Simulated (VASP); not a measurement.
# MgO (P6_3mc) in VASP: further runs

MgO is run at these levels: LDA, PBEsol, PBE; tasks: single point.

All numbers are computed with VASP 6.6.1; they aren't measurements. Logs are shortened: lines on timing, memory, paths and dates and some standing lists are left out, and cuts for length are marked.

### 1 The cell of the first run

It takes space group P6_3mc (No. 186, hexagonal). The conventional cell has a = 3.271 Å, b = 3.271 Å, c = 4.921 Å, α = 90.00°, β = 90.00°, γ = 120.00°. Within 2.6 Å of Mg (site symmetry 3m) lie 4 O at 1.95 to 1.97 Å. Within 2.6 Å of O (site symmetry 3m) lie 4 Mg at 1.95 to 1.97 Å.

### 2 Single point, LDA

INCAR

```
ALGO = Normal
EDIFF = 1E-6
ENCUT = 520
GGA = CA
ISIF = 2
ISMEAR = -1
LASPH = True
LCHARG = False
LREAL = False
LWAVE = False
NBANDS = 16
NELM = 60
PREC = Accurate
SIGMA = 0.02
```

KPOINTS

```
k-points
0
Gamma
  12 12 4
```

POSCAR

```
MgO
1.0
    3.2709710453      0.0000000001      0.0000000000
   -1.6354855227      2.8327440202      0.0000000000
    0.0000000000      0.0000000000      4.9206785321
Mg O
2 2
Direct
    0.3333333333      0.6666666667     -0.0127516301
    0.6666666667      0.3333333333      0.4872483699
    0.3333333333      0.6666666667      0.3877516301
    0.6666666667      0.3333333333      0.8877516301
```

Potentials or basis: VASP PAW LDA potentials, release 64 (Mg, O).

Started as:

```
> cat potpaw_LDA.64/Mg/POTCAR potpaw_LDA.64/O/POTCAR > POTCAR
> mpirun -np 1 vasp_std > vasp.out
```

OUTCAR:

```text
EDIFF = 1E-6
   ENCUT = 520
   GGA = CA
   ISIF = 2
   ISMEAR = -1
   LASPH = True
   LREAL = False
   NELM = 60
   PREC = Accurate

 ion  position               nearest neighbor table
   1  0.333  0.667  0.987-   4 1.95   4 1.95   4 1.95   3 1.97   2 3.10   2 3.10   2 3.10   2 3.10
                             2 3.10   2 3.10
   2  0.667  0.333  0.487-   3 1.95   3 1.95   3 1.95   4 1.97   1 3.10   1 3.10   1 3.10   1 3.10
                             1 3.10   1 3.10
   3  0.333  0.667  0.388-   2 1.95   2 1.95   2 1.95   1 1.97
   4  0.667  0.333  0.888-   1 1.95   1 1.95   1 1.95   2 1.97

  LATTYP: Found a hexagonal cell.
 ALAT       =     3.2709710453
 C/A-ratio  =     1.5043479334

  Lattice vectors:

 A1 = (   3.2709710453,   0.0000000001,   0.0000000000)
 A2 = (  -1.6354855227,   2.8327440202,   0.0000000000)
 A3 = (   0.0000000000,   0.0000000000,   4.9206785321)

Analysis of symmetry for initial positions (statically):
=====================================================================
 Subroutine PRICEL returns:
 Original cell was already a primitive cell.

 Routine SETGRP: Setting up the symmetry group for a
 hexagonal supercell.

 Subroutine GETGRP returns: Found 12 space group operations
 (whereof  6 operations were pure point group operations)
 out of a pool of 24 trial point group operations.

The static configuration has the point symmetry C_3v.
 The point group associated with its full space group is C_6v.

Analysis of symmetry for dynamics (positions and initial velocities):
=====================================================================
 Subroutine PRICEL returns:
 Original cell was already a primitive cell.

 Routine SETGRP: Setting up the symmetry group for a
 hexagonal supercell.

 Subroutine GETGRP returns: Found 12 space group operations
 (whereof  6 operations were pure point group operations)
 out of a pool of 24 trial point group operations.

The dynamic configuration has the point symmetry C_3v.
 The point group associated with its full space group is C_6v.

 Subroutine INISYM returns: Found 12 space group operations
 (whereof  6 operations are pure point group operations),
 and found     1 'primitive' translations

----------------------------------------------------------------------------------------

                                     Primitive cell

  volume of cell :      45.5941

  direct lattice vectors                    reciprocal lattice vectors
     3.270971045  0.000000000  0.000000000     0.305719612  0.176507300  0.000000000
    -1.635485523  2.832744020  0.000000000    -0.000000000  0.353014601  0.000000000
     0.000000000  0.000000000  4.920678532     0.000000000  0.000000000  0.203224005

  length of vectors
     3.270971045  3.270971045  4.920678532     0.353014601  0.353014601  0.203224005

  position of ions in fractional coordinates (direct lattice)
     0.333333333  0.666666667  0.987248370
     0.666666667  0.333333333  0.487248370
     0.333333333  0.666666667  0.387751630
     0.666666667  0.333333333  0.887751630

  ion indices of the primitive-cell ions
   primitive index   ion index
                 1           1
                 2           2
                 3           3
                 4           4

----------------------------------------------------------------------------------------

 KPOINTS: k-points

Automatic generation of k-mesh.
 Grid dimensions read from file:
 generate k-points for:   12   12    4

 Generating k-lattice:

  Cartesian coordinates                     Fractional coordinates (reciprocal lattice)
     0.025476634  0.014708942  0.000000000     0.083333333  0.000000000  0.000000000
    -0.000000000  0.029417883  0.000000000     0.000000000  0.083333333  0.000000000
     0.000000000  0.000000000  0.050806001     0.000000000  0.000000000  0.250000000

  Length of vectors
     0.029417883  0.029417883  0.050806001

  Shift w.r.t. Gamma in fractional coordinates (k-lattice)
     0.000000000  0.000000000  0.000000000

 Subroutine IBZKPT returns following result:
 ===========================================

 Found     57 irreducible k-points:

 Following reciprocal coordinates:
            Coordinates               Weight
  0.000000  0.000000  0.000000      1.000000
  0.083333  0.000000  0.000000      6.000000
  0.166667  0.000000  0.000000      6.000000
  0.250000  0.000000  0.000000      6.000000
  0.333333  0.000000  0.000000      6.000000
  0.416667  0.000000  0.000000      6.000000
[... 16 lines left out ...]
  0.250000  0.000000  0.250000     12.000000
  0.333333  0.000000  0.250000     12.000000
 [... further k-points ...]
   k-points           NKPTS =     57   k-points in BZ     NKDIM =     57   number of bands    NBANDS=     16
   number of dos      NEDOS =    301   number of ions     NIONS =      4
   total plane-waves  NPLWV =  23040
   dimension x,y,z NGX =    24 NGY =   24 NGZ =   40
   dimension x,y,z NGXF=    48 NGYF=   48 NGZF=   80
   ions per type =               2   2
   NGX,Y,Z   is equivalent  to a cutoff of  12.20, 12.20, 13.51 a.u.
   NGXF,Y,Z  is equivalent  to a cutoff of  24.40, 24.40, 27.03 a.u.
 SYSTEM =  unknown system
   PREC   = accura    normal or accurate (medium, high low for compatibility)
   ISTART =      0    job   : 0-new  1-cont  2-samecut
   ICHARG =      2    charge: 1-file 2-atom 10-const
   ISPIN  =      1    spin polarized calculation?
   LNONCOLLINEAR =      F non collinear calculations
   LSORBIT =      F    spin-orbit coupling
   LASPH  =      T    aspherical Exc in radial PAW
   ENCUT  =  520.0 eV  38.22 Ry    6.18 a.u.   6.08  6.08  9.15*2*pi/ulx,y,z
   NELM   =     60;   NELMIN=  2; NELMDL= -5     # of ELM steps
   EDIFF  = 0.1E-05   stopping-criterion for ELM
   LREAL  =      F    real-space projection
   EDIFFG = 0.1E-04   stopping-criterion for IOM
   NSW    =      0    number of steps for IOM
   IBRION =     -1    ionic relax: 0-MD 1-quasi-New 2-CG
   NFREE  =      0    steps in history (QN), initial steepest desc. (CG)
   ISIF   =      2    stress and relaxation
   ISYM   =      2    0-nonsym 1-usesym 2-fastsym
   POTIM  = 0.5000    time-step for ionic-motion
   TEBEG  =    0.0;   TEEND  =   0.0 temperature during run
   PSTRESS=    0.0 pullay stress
   NELECT =      16.0000    total number of electrons
   NUPDOWN=      -1.0000    fix difference up-down
   EMIN   =  10.00;   EMAX   =-10.00  energy-range for DOS
   EFERMI =   0.00;   METHOD = LEGACY
   ISMEAR =    -1;   SIGMA  =   0.02  broadening in eV -4-tet -1-fermi 0-gaus
   EFERMI_NEDOS =   21; number of points for ismear=-14 and -15
   IALGO  =     38    algorithm
   IMIX   =      4    mixing-type and parameters
     AMIX     =   0.40;   BMIX     =  1.00
     AMIX_MAG =   1.60;   BMIX_MAG =  1.00
  volume/ion in A,a.u.               =      11.40        76.92
  Fermi-wavevector in a.u.,A,eV,Ry     =   1.154725  2.182113 18.141863  1.333389
  Thomas-Fermi vector in A             =   2.291359
   LORBIT       =      0    0 simple, 1 ext, 2 COOP (PROOUT), +10 PAW based schemes
   GGA     = CA    functional components
   LHFCALC =     F    Hartree Fock is set to
   AEXX    =    0.0000 exact exchange contribution
   IVDW    =     0    specifies the selected vdW correction
   LEPSILON=     F    determine dielectric tensor
   LRPA    =     F    only Hartree local field effects (RPA)
 non-spin polarized calculation
  energy-cutoff  :      520.00
  volume of cell :       45.59
 maximum number of plane-waves:      1248
   NGX = 13   NGY = 13   NGZ = 19

 number of electron      16.0000008 magnetization

 Free energy of the ion-electron system (eV)
  ---------------------------------------------------
  ext. energy  EPLUGINS =         0.00000000
  ---------------------------------------------------
  free energy    TOTEN  =       -26.26011438 eV

  energy without entropy =      -26.26011438  energy(sigma->0) =      -26.26011438

 E-fermi :   1.5171     XC(G=0): -10.4256

 val. band max:        1.0267362825   @ k =   0.0000   0.0000   0.0000
 cond. band min:       4.5745130526   @ k =   0.0000   0.0000   0.0000
 fundamental gap:      3.5477767701
 Fermi energy:         1.5171425403

 k-point     1 :       0.0000    0.0000    0.0000
  band No.  band energies     occupation
      1     -15.0789      2.00000
      2     -14.1537      2.00000
      3      -2.4374      2.00000
      4       0.1979      2.00000
      5       0.1979      2.00000
      6       0.5540      2.00000
[... 8 lines left out ...]
     15      17.5245      0.00000
     16      17.5245      0.00000

 k-point     2 :       0.0833    0.0000    0.0000
  band No.  band energies     occupation
      1     -15.0397      2.00000
      2     -14.1406      2.00000
      3      -2.3671      2.00000
      4       0.0228      2.00000
      5       0.1470      2.00000
      6       0.3161      2.00000
[... 8 lines left out ...]
     15      17.5180      0.00000
     16      17.6731      0.00000

 k-point     3 :       0.1667    0.0000    0.0000
  band No.  band energies     occupation
      1     -14.9283      2.00000
      2     -14.1068      2.00000
      3      -2.1629      2.00000
      4      -0.5057      2.00000
      5      -0.1160      2.00000
      6       0.0262      2.00000
[... 8 lines left out ...]
     15      16.6371      0.00000
     16      16.8551      0.00000

 k-point     4 :       0.2500    0.0000    0.0000
  band No.  band energies     occupation
      1     -14.7644      2.00000
      2     -14.0676      2.00000
      3      -1.8481      2.00000
      4      -1.1629      2.00000
      5      -0.5460      2.00000
      6      -0.1152      2.00000
[... 8 lines left out ...]
     15      15.9735      0.00000
     16      16.4098      0.00000
[... 324 lines left out ...]
 k-point    22 :       0.1667    0.0000    0.2500
  band No.  band energies     occupation
      1     -14.8146      2.00000
      2     -14.2342      2.00000
      3      -1.9413      2.00000
      4      -0.6460      2.00000
      5      -0.1520      2.00000
      6       0.0998      2.00000
[... 8 lines left out ...]
     15      16.5134      0.00000
     16      16.5816      0.00000

 k-point    23 :       0.2500    0.0000    0.2500
  band No.  band energies     occupation
      1     -14.6652      2.00000
      2     -14.1724      2.00000
      3      -1.8740      2.00000
      4      -1.1956      2.00000
      5      -0.4391      2.00000
      6      -0.0261      2.00000
[... 8 lines left out ...]
     15      16.0073      0.00000
     16      16.3891      0.00000

 k-point    24 :       0.3333    0.0000    0.2500
  band No.  band energies     occupation
      1     -14.5001      2.00000
      2     -14.1206      2.00000
      3      -2.0214      2.00000
      4      -1.5401      2.00000
      5      -0.5497      2.00000
      6      -0.1400      2.00000
[... 8 lines left out ...]
     15      15.5768      0.00000
     16      16.5608      0.00000

 [... further k-points ...]

------------------------ aborting loop because EDIFF is reached ----------------------------------------

  FORCE on cell =-STRESS in cart. coord.  units (eV):
  Direction    XX          YY          ZZ          XY          YZ          ZX
  --------------------------------------------------------------------------------------
  -------------------------------------------------------------------------------------
  Total       -0.3219054     -0.3219054     -0.2904889     -0.0000000      0.0000000      0.0000000
  in kB      -11.3117493    -11.3117493    -10.2077743     -0.0000000      0.0000000      0.0000000
  external PRESSURE =     -10.9437576 kB  Pullay stress =       0.0000000 kB

 VOLUME and BASIS-vectors are now :
 -----------------------------------------------------------------------------
  energy-cutoff  :      520.00
  volume of cell :       45.59
      direct lattice vectors                 reciprocal lattice vectors
     3.270971045  0.000000000  0.000000000     0.305719612  0.176507300  0.000000000
    -1.635485523  2.832744020  0.000000000    -0.000000000  0.353014601  0.000000000
     0.000000000  0.000000000  4.920678532     0.000000000  0.000000000  0.203224005

 POSITION                                       TOTAL-FORCE (eV/Angst)
 -----------------------------------------------------------------------------------
     -0.00000      1.88850      4.85793         0.000000      0.000000      0.003356
      1.63549      0.94425      2.39759         0.000000      0.000000      0.003356
     -0.00000      1.88850      1.90800        -0.000000     -0.000000     -0.003356
      1.63549      0.94425      4.36834         0.000000      0.000000     -0.003356
 -----------------------------------------------------------------------------------
    total drift:                               -0.000000      0.000000      0.000534

  FREE ENERGIE OF THE ION-ELECTRON SYSTEM (eV)
  ---------------------------------------------------
  free  energy   TOTEN  =       -26.2601143763 eV

  energy  without entropy=      -26.2601143763  energy(sigma->0) =      -26.26011438
```

Run time: 18 s. Hardware: 1 thread of Intel Xeon Platinum 8375C at 2.90GHz (Ice Lake), shared host; peak memory 0.16 GiB.

What came out:

| Quantity | Value |
| --- | --- |
| Free energy | -26.2601 eV |
| Pressure | -1.1 GPa |
| Largest force | 0.003 eV/Å |
| Band gap on the k mesh | 3.55 eV |

Forces in eV/Å, atoms in the order of the input:
```
Mg   0.000  0.000  0.003
Mg   0.000  0.000  0.003
O    0.000  0.000 -0.003
O    0.000  0.000 -0.003
```

Levels at points of the mesh, in eV from the valence-band top:
```
           k point  band 5  band 6  band 7  band 8  band 9  band 10  band 11  band 12
(0.00, 0.00, 0.00)   -0.83   -0.47   -0.47    0.00    3.55     8.57    10.44    14.05
(0.50, 0.00, 0.00)   -1.86   -1.38   -0.88   -0.54    7.72     8.04     9.29    10.77
(0.00, 0.00, 0.50)   -0.66   -0.66   -0.66   -0.66    6.08     6.08    13.27    13.27
(0.50, 0.00, 0.50)   -0.99   -0.99   -0.76   -0.76    7.32     7.32    10.88    10.88
```

Caveat: the structure was generated, so it needn't be the stable form of MgO.

### 3 Single point, PBEsol

This run uses another cell than the first one, of 11.86 Å³/atom.

INCAR

```
  ALGO = Normal
  EDIFF = 1E-6
  ENCUT = 520
  GGA = PS
  ISIF = 2
  ISMEAR = -1
  LASPH = T
  LCHARG = T
  LELF = T
  LREAL = F
  LVHAR = T
  LWAVE = F
  NBANDS = 16
  NELM = 80
  PREC = Accurate
  SIGMA = 0.02
```

KPOINTS is that of step 2.

POSCAR

```
MgO
1.0
    3.3019727028      0.0000000001      0.0000000000
   -1.6509863515      2.8595922432      0.0000000000
    0.0000000000      0.0000000000      5.0244785980
Mg O
2 2
Direct
    0.3333333333      0.6666666667     -0.0108833784
    0.6666666667      0.3333333333      0.4891166216
    0.3333333333      0.6666666667      0.3858833784
    0.6666666667      0.3333333333      0.8858833784
```

Potentials or basis: VASP PAW PBE potentials, release 64 (Mg, O).

Started as:

```
> cat potpaw_PBE.64/Mg/POTCAR potpaw_PBE.64/O/POTCAR > POTCAR
> mpirun -np 1 vasp_std > vasp.out
```

Wall time 36 s (1 thread of Intel Xeon Platinum 8375C at 2.90GHz (Ice Lake), shared host); peak memory 0.19 GiB.

The run converged. Its results:

```yaml
Free_energy: -24.5505 eV
Pressure: -0.3 GPa
Band_gap_on_the_k_mesh: 3.36 eV
```

Levels at points of the mesh, in eV from the valence-band top:
```csv
k point,band 4,band 5,band 6,band 7,band 8,band 9,band 10,band 11,band 12,band 13
"(0.00, 0.00, 0.00)",-0.72,-0.72,-0.40,-0.40,0.00,3.36,8.39,10.15,14.04,14.04
"(0.50, 0.00, 0.00)",-2.20,-1.74,-1.26,-0.81,-0.49,7.65,7.91,9.10,10.61,12.78
"(0.00, 0.00, 0.50)",-2.03,-0.56,-0.56,-0.56,-0.56,5.87,5.87,13.02,13.02,14.53
"(0.50, 0.00, 0.50)",-3.14,-0.90,-0.90,-0.71,-0.71,7.23,7.23,10.68,10.68,13.51
```

Caveat: the structure was generated, so it needn't be the stable form of MgO; the PAW data sets were made with another functional, which shifts forces and pressure a little. A k mesh can miss the band edges.

### 4 Single point, PBE

This run uses another cell than the first one, of 11.79 Å³/atom.

INCAR

```
ALGO = Normal
EDIFF = 1E-7
ENCUT = 520
GGA = PE
ISIF = 2
ISMEAR = -1
LASPH = T
LCHARG = T
LELF = T
LREAL = F
LVHAR = T
LWAVE = F
NBANDS = 16
NELM = 100
PREC = Accurate
SIGMA = 0.02
```

KPOINTS

```
k-points
0
Gamma
  12 12 6
```

POSCAR

```
MgO
1.0
    3.2882171868      0.0000000001      0.0000000000
   -1.6441085934      2.8476796169      0.0000000000
    0.0000000000      0.0000000000      5.0343664111
Mg O
2 2
Direct
    0.3333333333      0.6666666667     -0.0098385153
    0.6666666667      0.3333333333      0.4901614847
    0.3333333333      0.6666666667      0.3848385153
    0.6666666667      0.3333333333      0.8848385153
```

Started as:

```
> cat potpaw_PBE.64/Mg/POTCAR potpaw_PBE.64/O/POTCAR > POTCAR
> mpirun -np 1 vasp_std > vasp.out
```

Wall time 31 s (1 thread of Intel Xeon Platinum 8375C at 2.90GHz (Ice Lake), shared host); peak memory 0.19 GiB.

It converged, with:

- Free energy: -23.5187 eV
- Pressure: 3.5 GPa
- Largest force: 0.015 eV/Å
- Band gap on the k mesh: 3.54 eV

Forces on the atoms (eV/Å):
```
Mg   0.000  0.000 -0.015
Mg   0.000  0.000 -0.015
O    0.000  0.000  0.015
O    0.000  0.000  0.015
```

Levels at points of the mesh, in eV from the valence-band top:
```tsv
k point	band 5	band 6	band 7	band 8	band 9	band 10	band 11	band 12
(0.00, 0.00, 0.00)	-0.68	-0.36	-0.36	0.00	3.54	8.57	10.31	14.29
(0.50, 0.00, 0.00)	-1.70	-1.21	-0.79	-0.46	7.87	8.08	9.30	10.79
(0.00, 0.00, 0.50)	-0.52	-0.52	-0.52	-0.52	6.02	6.02	13.19	13.19
(0.50, 0.00, 0.50)	-0.86	-0.86	-0.69	-0.69	7.43	7.43	10.87	10.87
```

Caveat: the cell stands under pressure; the structure was generated, so it needn't be the stable form of MgO. A k mesh can miss the band edges.

### 5 Single point, LDA

This run uses another cell than the first one, of 11.79 Å³/atom.

INCAR

```
PREC = Accurate ; ENCUT = 520
EDIFF = 1E-6 ; ISMEAR = 0
SIGMA = 0.01 ; LREAL = False
LASPH = True ; NELM = 100
ALGO = Normal ; ISIF = 2
LWAVE = False ; LCHARG = False
GGA = CA ; NBANDS = 16
```

KPOINTS

```
regular mesh
0
Gamma
  12 12 6
```

POSCAR is that of step 4.

Potentials or basis: VASP PAW LDA potentials, release 64 (Mg, O).

Started as:

```
> cat potpaw_LDA.64/Mg/POTCAR potpaw_LDA.64/O/POTCAR > POTCAR
> mpirun -np 1 vasp_std > vasp.out
```

Run time: 34 s. Hardware: 1 thread of Intel Xeon Platinum 8375C at 2.90GHz (Ice Lake), shared host; peak memory 0.17 GiB.

Results (log left out):

```
Free energy            : -26.2344 eV
Pressure               : -4.8 GPa
Largest force          : 0.020 eV/Å
Band gap on the k mesh : 3.43 eV
```

Forces on the atoms (eV/Å):
```
Mg   0.000  0.000  0.020
Mg   0.000  0.000  0.020
O    0.000  0.000 -0.020
O    0.000  0.000 -0.020
```

Stress tensor (GPa, compression positive):
```
-4.94  0.00  0.00
 0.00 -4.94  0.00
 0.00  0.00 -4.57
```

Levels at points of the mesh, in eV from the valence-band top:
```
           k point  band 5  band 6  band 7  band 8  band 9  band 10  band 11  band 12
(0.00, 0.00, 0.00)   -0.69   -0.37   -0.37    0.00    3.43     8.37    10.13    14.02
(0.50, 0.00, 0.00)   -1.74   -1.23   -0.81   -0.47    7.69     7.89     9.11    10.57
(0.00, 0.00, 0.50)   -0.53   -0.53   -0.53   -0.53    5.91     5.91    12.94    12.94
(0.50, 0.00, 0.50)   -0.87   -0.87   -0.71   -0.71    7.24     7.24    10.67    10.67
```

Caveat: the cell stands under tension; the structure was generated, so it needn't be the stable form of MgO.

(Continued in part 2 of 2.)
